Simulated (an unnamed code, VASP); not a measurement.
## Two plane-wave programs on Te2Mo

```
Mo Te
1.0
     3.36400    0.00000    0.00000
    -1.68200    2.91331    0.00000
     0.00000    0.00000   32.00000
Mo Te
1 2
Direct
  0.00000 0.00000 0.50000
  0.33333 0.66667 0.55677
  0.33333 0.66667 0.44323
```

Alike in both runs: task single point; functional PBE; dispersion D3(BJ); k mesh 9 × 9 × 1; occupations gaussian, width 0.02 eV; no spin polarisation.

```csv
,VASP,unnamed code
version,VASP 6.6.1,unnamed code
potentials or method,"VASP PAW PBE potentials, release 64 (Mo_sv, Te), cutoff 400 eV","scalar-relativistic, plane waves, PAW"
valence electrons in the cell,26,46
```

VASP gave:

| Property | Result |
| --- | --- |
| gap on the k mesh at the Fermi level (eV) | 1.25 |
| least direct gap on the mesh (eV) | 1.52 |
| rms of the force components (eV/Å) | 0.406 |

Q: Which values does the unnamed code return?

A: gap on the k mesh at the Fermi level (eV): 1.25; least direct gap on the mesh (eV): 1.52; rms of the force components (eV/Å): 0.397.

Atom by atom the forces differ by 0.008 eV/Å (rms over components). VASP's potentials hold 26 valence electrons a cell and the unnamed code's 46, so a difference there can come from the potentials and not from the codes.

Neither program's run includes spin-orbit coupling.

How long it took:

- unnamed code: 11 s of wall time on 1 thread of an Arm Neoverse V2, started by `dft run input.yaml --threads 1 --pin off --max-ram 3072MiB --backend cpu --events-out ev --progress --plain --runs-dir out`.

Each run was timed once on a shared host, so it is rough. A run may also have computed things that aren't shown. The unnamed code was a development build. These times show the scale of the cost.
